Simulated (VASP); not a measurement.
# BaF2 (Fm-3m) in VASP: electric field gradients with LDA

Aim: the electric field gradients of BaF2 with LDA.

All numbers are computed with VASP 6.6.1; they aren't measurements. Logs are shortened: lines on timing, memory, paths and dates and some standing lists are left out, and cuts for length are marked.

**1. The cell of the first run**

The structure is cubic, space group Fm-3m (No. 225). Conventional cell: a = 6.116 Å, b = 6.116 Å, c = 6.116 Å, α = 90.00°, β = 90.00°, γ = 90.00°. Within 3.5 Å of Ba (site symmetry m-3m) lie 8 F at 2.65 Å. F (site symmetry -43m) has 4 Ba at 2.65 Å and 6 F at 3.06 Å within 3.5 Å.

**2. Electric field gradients, LDA (19.07 Å³/atom)**

Input file INCAR:

```
SYSTEM = BaF2
PREC = Accurate ; ENCUT = 1010
EDIFF = 1E-8 ; ISMEAR = -1
SIGMA = 0.01 ; LREAL = .False.
LASPH = .True. ; NELM = 120
ALGO = Normal ; ISIF = 2
LWAVE = .False. ; LCHARG = .False.
GGA = CA ; LEFG = .True.
NBANDS = 19 ; GGA_COMPAT = .False.
```

Input file KPOINTS:

```
regular mesh
0
Gamma
  8 8 8
  0 0 0
```

Input file POSCAR:

```
BaF2
1.0
    0.0000000000      3.0581522964      3.0581522964
    3.0581522964      0.0000000000      3.0581522964
    3.0581522964      3.0581522964      0.0000000000
Ba F
1 2
Direct
    0.0000000000      0.0000000000      0.0000000000
    0.2500000000      0.2500000000      0.2500000000
    0.7500000000      0.7500000000      0.7500000000
```

Potentials or basis: VASP PAW LDA potentials, release 64 (Ba_sv, F_h).

The run is started by

```console
$ cat potpaw_LDA.64/Ba_sv/POTCAR potpaw_LDA.64/F_h/POTCAR > POTCAR
$ mpirun -np 1 vasp_std > vasp.out
```

OUTCAR:

```text
SYSTEM = BaF2
   PREC = Accurate
   ENCUT = 1010
   EDIFF = 1E-8
   ISMEAR = -1
   LREAL = .False.
   LASPH = .True.
   NELM = 120
   ISIF = 2
   GGA = CA

 ion  position               nearest neighbor table
   1  0.000  0.000  0.000-   2 2.65   3 2.65   3 2.65   3 2.65   3 2.65   2 2.65   2 2.65   2 2.65

   2  0.250  0.250  0.250-   1 2.65   1 2.65   1 2.65   1 2.65
   3  0.750  0.750  0.750-   1 2.65   1 2.65   1 2.65   1 2.65

  LATTYP: Found a face centered cubic cell.
 ALAT       =     6.1163045928

  Lattice vectors:

 A1 = (   0.0000000000,   3.0581522964,   3.0581522964)
 A2 = (   3.0581522964,   0.0000000000,   3.0581522964)
 A3 = (   3.0581522964,   3.0581522964,   0.0000000000)

Analysis of symmetry for initial positions (statically):
=====================================================================
 Subroutine PRICEL returns:
 Original cell was already a primitive cell.

 Routine SETGRP: Setting up the symmetry group for a
 face centered cubic supercell.

 Subroutine GETGRP returns: Found 48 space group operations
 (whereof 48 operations were pure point group operations)
 out of a pool of 48 trial point group operations.

The static configuration has the point symmetry O_h .

Analysis of symmetry for dynamics (positions and initial velocities):
=====================================================================
 Subroutine PRICEL returns:
 Original cell was already a primitive cell.

 Routine SETGRP: Setting up the symmetry group for a
 face centered cubic supercell.

 Subroutine GETGRP returns: Found 48 space group operations
 (whereof 48 operations were pure point group operations)
 out of a pool of 48 trial point group operations.

The dynamic configuration has the point symmetry O_h .

 Subroutine INISYM returns: Found 48 space group operations
 (whereof 48 operations are pure point group operations),
 and found     1 'primitive' translations

----------------------------------------------------------------------------------------

                                     Primitive cell

  volume of cell :      57.2015

  direct lattice vectors                    reciprocal lattice vectors
     0.000000000  3.058152296  3.058152296    -0.163497417  0.163497417  0.163497417
     3.058152296  0.000000000  3.058152296     0.163497417 -0.163497417  0.163497417
     3.058152296  3.058152296  0.000000000     0.163497417  0.163497417 -0.163497417

  length of vectors
     4.324880453  4.324880453  4.324880453     0.283185832  0.283185832  0.283185832

  position of ions in fractional coordinates (direct lattice)
     0.000000000  0.000000000  0.000000000
     0.250000000  0.250000000  0.250000000
     0.750000000  0.750000000  0.750000000

  ion indices of the primitive-cell ions
   primitive index   ion index
                 1           1
                 2           2
                 3           3

----------------------------------------------------------------------------------------

 KPOINTS: regular mesh

Automatic generation of k-mesh.
 Grid dimensions read from file:
 generate k-points for:    8    8    8

 Generating k-lattice:

  Cartesian coordinates                     Fractional coordinates (reciprocal lattice)
    -0.020437177  0.020437177  0.020437177     0.125000000  0.000000000  0.000000000
     0.020437177 -0.020437177  0.020437177     0.000000000  0.125000000  0.000000000
     0.020437177  0.020437177 -0.020437177     0.000000000  0.000000000  0.125000000

  Length of vectors
     0.035398229  0.035398229  0.035398229

  Shift w.r.t. Gamma in fractional coordinates (k-lattice)
     0.000000000  0.000000000  0.000000000

 Subroutine IBZKPT returns following result:
 ===========================================

 Found     29 irreducible k-points:

 Following reciprocal coordinates:
            Coordinates               Weight
  0.000000  0.000000  0.000000      1.000000
  0.125000  0.000000  0.000000      8.000000
  0.250000  0.000000  0.000000      8.000000
  0.375000  0.000000  0.000000      8.000000
  0.500000  0.000000  0.000000      4.000000
  0.125000  0.125000  0.000000      6.000000
[... 16 lines left out ...]
  0.500000  0.250000  0.125000     48.000000
 -0.375000  0.250000  0.125000     24.000000
 [... further k-points ...]
   k-points           NKPTS =     29   k-points in BZ     NKDIM =     29   number of bands    NBANDS=     19
   number of dos      NEDOS =    301   number of ions     NIONS =      3
   total plane-waves  NPLWV = 110592
   dimension x,y,z NGX =    48 NGY =   48 NGZ =   48
   dimension x,y,z NGXF=    96 NGYF=   96 NGZF=   96
   ions per type =               1   2
   NGX,Y,Z   is equivalent  to a cutoff of  18.45, 18.45, 18.45 a.u.
   NGXF,Y,Z  is equivalent  to a cutoff of  36.90, 36.90, 36.90 a.u.
 SYSTEM =  BaF2
   PREC   = accura    normal or accurate (medium, high low for compatibility)
   ISTART =      0    job   : 0-new  1-cont  2-samecut
   ICHARG =      2    charge: 1-file 2-atom 10-const
   ISPIN  =      1    spin polarized calculation?
   LNONCOLLINEAR =      F non collinear calculations
   LSORBIT =      F    spin-orbit coupling
   LASPH  =      T    aspherical Exc in radial PAW
   ENCUT  = 1010.0 eV  74.23 Ry    8.62 a.u.  11.21 11.21 11.21*2*pi/ulx,y,z
   NELM   =    120;   NELMIN=  2; NELMDL= -5     # of ELM steps
   EDIFF  = 0.1E-07   stopping-criterion for ELM
   LREAL  =      F    real-space projection
   EDIFFG = 0.1E-06   stopping-criterion for IOM
   NSW    =      0    number of steps for IOM
   IBRION =     -1    ionic relax: 0-MD 1-quasi-New 2-CG
   NFREE  =      0    steps in history (QN), initial steepest desc. (CG)
   ISIF   =      2    stress and relaxation
   ISYM   =      2    0-nonsym 1-usesym 2-fastsym
   POTIM  = 0.5000    time-step for ionic-motion
   TEBEG  =    0.0;   TEEND  =   0.0 temperature during run
   PSTRESS=    0.0 pullay stress
   NELECT =      24.0000    total number of electrons
   NUPDOWN=      -1.0000    fix difference up-down
   EMIN   =  10.00;   EMAX   =-10.00  energy-range for DOS
   EFERMI =   0.00;   METHOD = LEGACY
   ISMEAR =    -1;   SIGMA  =   0.01  broadening in eV -4-tet -1-fermi 0-gaus
   EFERMI_NEDOS =   21; number of points for ismear=-14 and -15
   IALGO  =     38    algorithm
   IMIX   =      4    mixing-type and parameters
     AMIX     =   0.40;   BMIX     =  1.00
     AMIX_MAG =   1.60;   BMIX_MAG =  1.00
  volume/ion in A,a.u.               =      19.07       128.67
  Fermi-wavevector in a.u.,A,eV,Ry     =   1.225583  2.316016 20.436688  1.502054
  Thomas-Fermi vector in A             =   2.360616
   LORBIT       =      0    0 simple, 1 ext, 2 COOP (PROOUT), +10 PAW based schemes
   GGA     = CA    functional components
   LHFCALC =     F    Hartree Fock is set to
   AEXX    =    0.0000 exact exchange contribution
   IVDW    =     0    specifies the selected vdW correction
   LEPSILON=     F    determine dielectric tensor
   LRPA    =     F    only Hartree local field effects (RPA)
 non-spin polarized calculation
  energy-cutoff  :     1010.00
  volume of cell :       57.20
 maximum number of plane-waves:      4279
 NGX is ok and might be reduce to    48

 number of electron      24.0000006 magnetization

 Free energy of the ion-electron system (eV)
  ---------------------------------------------------
  ext. energy  EPLUGINS =         0.00000000
  ---------------------------------------------------
  free energy    TOTEN  =       -18.64127857 eV

  energy without entropy =      -18.64127857  energy(sigma->0) =      -18.64127857

 E-fermi :  -1.7564     XC(G=0):  -9.5209

 val. band max:       -1.9756395238   @ k =  -0.2500   0.2500   0.0000
 cond. band min:       4.5788056357   @ k =   0.0000   0.0000   0.0000
 fundamental gap:      6.5544451595
 Fermi energy:        -1.7564464836

 k-point     1 :       0.0000    0.0000    0.0000
  band No.  band energies     occupation
      1     -24.8079      2.00000
      2     -20.5490      2.00000
      3     -20.4569      2.00000
      4      -9.6108      2.00000
      5      -9.6108      2.00000
      6      -9.6108      2.00000
[... 11 lines left out ...]
     18       9.6663      0.00000
     19      13.3506      0.00000
[... 485 lines left out ...]
 k-point    24 :      -0.3750    0.2500    0.1250
  band No.  band energies     occupation
      1     -24.4879      2.00000
      2     -20.8350      2.00000
      3     -20.7265      2.00000
      4      -9.9750      2.00000
      5      -9.7808      2.00000
      6      -9.7786      2.00000
[... 11 lines left out ...]
     18      10.7084      0.00000
     19      12.1241      0.00000

 [... further k-points ...]
[... 5 lines left out ...]
  --------------------------------------------------------------------------------------
  -------------------------------------------------------------------------------------
  Total       -0.2260315     -0.2260315     -0.2260315      0.0000000      0.0000000      0.0000000
  in kB       -6.3309993     -6.3309993     -6.3309993      0.0000000      0.0000000      0.0000000
  external PRESSURE =      -6.3309993 kB  Pullay stress =       0.0000000 kB

 VOLUME and BASIS-vectors are now :
 -----------------------------------------------------------------------------
  energy-cutoff  :     1010.00
  volume of cell :       57.20
      direct lattice vectors                 reciprocal lattice vectors
     0.000000000  3.058152296  3.058152296    -0.163497417  0.163497417  0.163497417
     3.058152296  0.000000000  3.058152296     0.163497417 -0.163497417  0.163497417
     3.058152296  3.058152296  0.000000000     0.163497417  0.163497417 -0.163497417

 POSITION                                       TOTAL-FORCE (eV/Angst)
 -----------------------------------------------------------------------------------
      0.00000      0.00000      0.00000         0.000000      0.000000     -0.000000
      1.52908      1.52908      1.52908        -0.000000     -0.000000     -0.000000
      4.58723      4.58723      4.58723         0.000000      0.000000      0.000000
 -----------------------------------------------------------------------------------
    total drift:                               -0.000000     -0.000000      0.000000

  FREE ENERGIE OF THE ION-ELECTRON SYSTEM (eV)
  ---------------------------------------------------
  free  energy   TOTEN  =       -18.6412785671 eV

  energy  without entropy=      -18.6412785670  energy(sigma->0) =      -18.64127857

 Electric field gradients (V/A^2)
---------------------------------------------------------------------
 ion       V_xx      V_yy      V_zz      V_xy      V_xz      V_yz
---------------------------------------------------------------------
   1      -0.000    -0.000    -0.000    -0.000    -0.000    -0.000
   2      -0.000     0.000     0.000    -0.005    -0.005    -0.005
   3      -0.000     0.000     0.000    -0.005    -0.005    -0.005
---------------------------------------------------------------------

 Electric field gradients after diagonalization (V/A^2)
 (convention: |V_zz| > |V_xx| > |V_yy|)
----------------------------------------------------------------------
 ion       V_xx      V_yy      V_zz     asymmetry (V_yy - V_xx)/ V_zz
----------------------------------------------------------------------
   1       0.000     0.000    -0.000       0.000
   2       0.005     0.005    -0.010       0.000
   3       0.005     0.005    -0.010       0.000
----------------------------------------------------------------------

           NMR quadrupolar parameters

 Cq : quadrupolar parameter    Cq=e*Q*V_zz/h
 eta: asymmetry parameters     (V_yy - V_xx)/ V_zz
 Q  : nuclear electric quadrupole moment in mb (millibarn)
----------------------------------------------------------------------
 ion       Cq(MHz)       eta       Q (mb)
----------------------------------------------------------------------
   1      -0.000       0.000       1.000
   2      -0.000       0.000       1.000
   3      -0.000       0.000       1.000
----------------------------------------------------------------------
```

Run time: 83 s. Hardware: 1 thread of AMD EPYC 7R13 (Zen 3), shared host; peak memory 0.27 GiB.

Results:

* Free energy: -18.6413 eV
* Pressure: -0.6 GPa
* Band gap on the k mesh: 6.55 eV (least direct gap 6.67 eV)
* Largest electric field gradient by atom: under 0.05 V/Å² on every atom

Caveat: spin-orbit coupling is left out, which moves the levels of the heavy elements. A k mesh can miss the band edges.
